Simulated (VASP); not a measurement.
# TePb (I-4m2) in VASP: single point with HSE06

Aim: the single point of TePb with HSE06.

Program: VASP 6.6.1. These are calculated values, not measurements. Logs are shortened: lines on timing, memory, paths and dates and some standing lists are left out, and cuts for length are marked.

## Step 1: The cell of the first run

The structure is tetragonal, space group I-4m2 (No. 119). Conventional cell: a = 5.150 Å, b = 5.150 Å, c = 7.457 Å, α = 90.00°, β = 90.00°, γ = 90.00°. Within 4.2 Å of Pb (site symmetry -4m2) lie 4 Te at 3.18 Å. Te (site symmetry -4m2) has 4 Pb at 3.18 Å within 4.2 Å.

## Step 2: Single point, HSE06 (uniaxial z strain +2.4%)

File POSCAR:

```
TePb
1.0
    0.0000000000      3.6414940692      3.7285257775
    3.6414940692      0.0000000000      3.7285257775
    3.6414940692      3.6414940692      0.0000000000
Pb Te
1 1
Direct
    0.0000000000      0.0000000000      0.0000000000
    0.2500000000      0.2500000000      0.2500000000
```

File INCAR.step1:

```
PREC = Accurate ; ENCUT = 400
EDIFF = 1E-5 ; ISMEAR = 0
SIGMA = 0.01 ; LREAL = F
LASPH = T ; NELM = 120
ALGO = Normal ; ISIF = 2
LWAVE = T ; LCHARG = F
GGA = PE ; NBANDS = 17
GGA_COMPAT = F
```

File INCAR.step2:

```
PREC = Accurate ; ENCUT = 400
EDIFF = 1E-6 ; ISMEAR = 0
SIGMA = 0.01 ; LREAL = F
LASPH = T ; NELM = 120
ALGO = Normal ; ISIF = 2
LWAVE = F ; LCHARG = F
GGA = PE ; LHFCALC = T
HFSCREEN = 0.2079 ; PRECFOCK = Normal
ISTART = 1 ; NBANDS = 17
GGA_COMPAT = F
```

File KPOINTS:

```
Automatic mesh
0
Gamma
  4 4 4
```

Potentials or basis: VASP PAW PBE potentials, release 64 (Pb_d, Te).

Launch:

```console
$ cat potpaw_PBE.64/Pb_d/POTCAR potpaw_PBE.64/Te/POTCAR > POTCAR
$ cp INCAR.step1 INCAR
$ mpirun -np 1 vasp_std > vasp.out
$ cp INCAR.step2 INCAR
$ mpirun -np 1 vasp_std > vasp.out
```

OUTCAR:

```text
PREC = Accurate
   ENCUT = 400
   EDIFF = 1E-6
   ISMEAR = 0
   LREAL = F
   LASPH = T
   NELM = 120
   ISIF = 2
   GGA = PE
   LHFCALC = T
   HFSCREEN = 0.2079
   PRECFOCK = Normal
   ISTART = 1

 ion  position               nearest neighbor table
   1  0.000  0.000  0.000-   2 3.18   2 3.18   2 3.18   2 3.18
   2  0.250  0.250  0.250-   1 3.18   1 3.18   1 3.18   1 3.18

  LATTYP: Found a body centered tetragonal cell.
 ALAT       =     5.1498503000
 C/A-ratio  =     1.4480132665

  Lattice vectors:

 A1 = (  -3.6414940692,   0.0000000000,   3.7285257775)
 A2 = (   3.6414940692,   0.0000000000,   3.7285257775)
 A3 = (   0.0000000000,   3.6414940692,  -3.7285257775)

Analysis of symmetry for initial positions (statically):
=====================================================================
 Subroutine PRICEL returns:
 Original cell was already a primitive cell.

 Routine SETGRP: Setting up the symmetry group for a
 body centered tetragonal supercell.

 Subroutine GETGRP returns: Found  8 space group operations
 (whereof  8 operations were pure point group operations)
 out of a pool of 16 trial point group operations.

The static configuration has the point symmetry D_2d.

Analysis of symmetry for dynamics (positions and initial velocities):
=====================================================================
 Subroutine PRICEL returns:
 Original cell was already a primitive cell.

 Routine SETGRP: Setting up the symmetry group for a
 body centered tetragonal supercell.

 Subroutine GETGRP returns: Found  8 space group operations
 (whereof  8 operations were pure point group operations)
 out of a pool of 16 trial point group operations.

The dynamic configuration has the point symmetry D_2d.

 Subroutine INISYM returns: Found  8 space group operations
 (whereof  8 operations are pure point group operations),
 and found     1 'primitive' translations

----------------------------------------------------------------------------------------

                                     Primitive cell

  volume of cell :      98.8841
[... 77 lines left out ...]
   EDIFF  = 0.1E-05   stopping-criterion for ELM
   LREAL  =      F    real-space projection
   EDIFFG = 0.1E-04   stopping-criterion for IOM
   NSW    =      0    number of steps for IOM
   IBRION =     -1    ionic relax: 0-MD 1-quasi-New 2-CG
   NFREE  =      0    steps in history (QN), initial steepest desc. (CG)
   ISIF   =      2    stress and relaxation
   ISYM   =      3    0-nonsym 1-usesym 2-fastsym
   POTIM  = 0.5000    time-step for ionic-motion
   TEBEG  =    0.0;   TEEND  =   0.0 temperature during run
   PSTRESS=    0.0 pullay stress
   NELECT =      20.0000    total number of electrons
   NUPDOWN=      -1.0000    fix difference up-down
   EMIN   =  10.00;   EMAX   =-10.00  energy-range for DOS
   EFERMI =   0.00;   METHOD = LEGACY
   ISMEAR =     0;   SIGMA  =   0.01  broadening in eV -4-tet -1-fermi 0-gaus
   EFERMI_NEDOS =   21; number of points for ismear=-14 and -15
   IALGO  =     38    algorithm
   IMIX   =      1    mixing-type and parameters
     AMIX     =   0.40;   BMIX     =  1.00
     AMIX_MAG =   1.60;   BMIX_MAG =  1.00
  volume/ion in A,a.u.               =      49.44       333.65
  Fermi-wavevector in a.u.,A,eV,Ry     =   0.960969  1.815968 12.564455  0.923461
  Thomas-Fermi vector in A             =   2.090300
   LORBIT       =      0    0 simple, 1 ext, 2 COOP (PROOUT), +10 PAW based schemes
   GGA     = PE    functional components
   LHFCALC =     T    Hartree Fock is set to
   PRECFOCK=normal    Normal, Fast or Accurate (Low or Medium for compatibility)
   ENCUT4O =  -1.0   cutoff for four orbital integrals eV
   NKREDX  =     1    reduce k-point grid by
   NKREDY  =     1    reduce k-point grid by
   NKREDZ  =     1    reduce k-point grid by
   AEXX    =    0.2500 exact exchange contribution
   HFSCREEN=    0.2079 screening length (either q_TF or 0.3 A-1)
   HFSCREENC=   0.2079 screening length for correlation (either q_TF or 0.3 A-1)
   ENCUTFOCK=  -1.0 apply spherical cutoff to Coloumb kernel
   IVDW    =     0    specifies the selected vdW correction
   LEPSILON=     F    determine dielectric tensor
   LRPA    =     F    only Hartree local field effects (RPA)
 non-spin polarized calculation
 Gauss-broadening in eV      SIGMA  =   0.01
  energy-cutoff  :      400.00
  volume of cell :       98.88
 maximum number of plane-waves:      1825
 NGX is ok and might be reduce to    36

 number of electron      19.9999995 magnetization

 Free energy of the ion-electron system (eV)
  ---------------------------------------------------
  ext. energy  EPLUGINS =         0.00000000
  ---------------------------------------------------
  free energy    TOTEN  =        -8.52931425 eV

  energy without entropy =       -8.52931425  energy(sigma->0) =       -8.52931425

 E-fermi :   2.4219     XC(G=0):  -6.2067

 val. band max:        2.3239202713   @ k =  -0.2500   0.5000   0.2500
 cond. band min:       3.2978142494   @ k =   0.5000   0.0000   0.5000
 fundamental gap:      0.9738939781
 Fermi energy:         2.4219109651

 k-point     1 :       0.0000    0.0000    0.0000
  band No.  band energies     occupation
      1     -16.4548      2.00000
      2     -16.4502      2.00000
      3     -16.4502      2.00000
      4     -16.4290      2.00000
      5     -16.4236      2.00000
      6     -10.0784      2.00000
[... 237 lines left out ...]
      4     -16.4309      2.00000
      5     -16.4223      2.00000
      6      -8.9413      2.00000
[... 9 lines left out ...]
     16      11.3350      0.00000
     17      11.4117      0.00000

------------------------ aborting loop because EDIFF is reached ----------------------------------------

  FORCE on cell =-STRESS in cart. coord.  units (eV):
  Direction    XX          YY          ZZ          XY          YZ          ZX
  --------------------------------------------------------------------------------------
  -------------------------------------------------------------------------------------
  Total       -0.4219388     -0.4219388     -0.4926690      0.0000000      0.0000000     -0.0000000
  in kB       -6.8364976     -6.8364976     -7.9825097      0.0000000      0.0000000     -0.0000000
  external PRESSURE =      -7.2185016 kB  Pullay stress =       0.0000000 kB

 VOLUME and BASIS-vectors are now :
 -----------------------------------------------------------------------------
  energy-cutoff  :      400.00
  volume of cell :       98.88
      direct lattice vectors                 reciprocal lattice vectors
     0.000000000  3.641494069  3.728525777    -0.137306279  0.137306279  0.134101259
     3.641494069  0.000000000  3.728525777     0.137306279 -0.137306279  0.134101259
     3.641494069  3.641494069  0.000000000     0.137306279  0.137306279 -0.134101259

 POSITION                                       TOTAL-FORCE (eV/Angst)
 -----------------------------------------------------------------------------------
      0.00000      0.00000      0.00000        -0.000000     -0.000000     -0.000000
      1.82075      1.82075      1.86426         0.000000      0.000000      0.000000
 -----------------------------------------------------------------------------------
    total drift:                                0.000004      0.000006      0.000037

  FREE ENERGIE OF THE ION-ELECTRON SYSTEM (eV)
  ---------------------------------------------------
  free  energy   TOTEN  =        -8.5293142524 eV

  energy  without entropy=       -8.5293142524  energy(sigma->0) =       -8.52931425
```

It took 27 min on 1 thread of Oxide Virtual Turin-like, shared host; peak memory 0.3 GiB.

Results:

- Free energy: -8.5293 eV
- Pressure: -0.7 GPa
- Band gap on the k mesh: 0.97 eV (least direct gap 1.63 eV)

Stress tensor (GPa, compression positive):
```
-0.68  0.00  0.00
 0.00 -0.68  0.00
 0.00  0.00 -0.80
```

Levels at points of the mesh, in eV from the valence-band top:
```tsv
k point	band 6	band 7	band 8	band 9	band 10	band 11	band 12	band 13	band 14	band 15
(0.00, 0.00, 0.00)	-12.40	-6.71	-1.71	-1.61	-1.61	1.96	1.96	2.04	4.57	7.56
(0.50, 0.00, 0.00)	-11.65	-8.49	-2.27	-2.17	-2.04	2.82	2.84	4.22	6.32	7.39
(0.50, 0.50, 0.00)	-11.29	-9.05	-2.87	-2.87	-0.59	1.04	4.98	4.98	6.15	7.49
(0.50, 0.00, 0.50)	-11.27	-9.01	-2.96	-2.96	-0.67	0.97	4.99	5.03	6.23	7.51
```

Caveat: the cell differs from its parent crystal (uniaxial z strain +2.4%); the structure was generated, so it needn't be the stable form of TePb; the PAW data sets were made with another functional, which shifts forces and pressure a little; spin-orbit coupling is left out, which moves the levels of the heavy elements. A k mesh can miss the band edges.
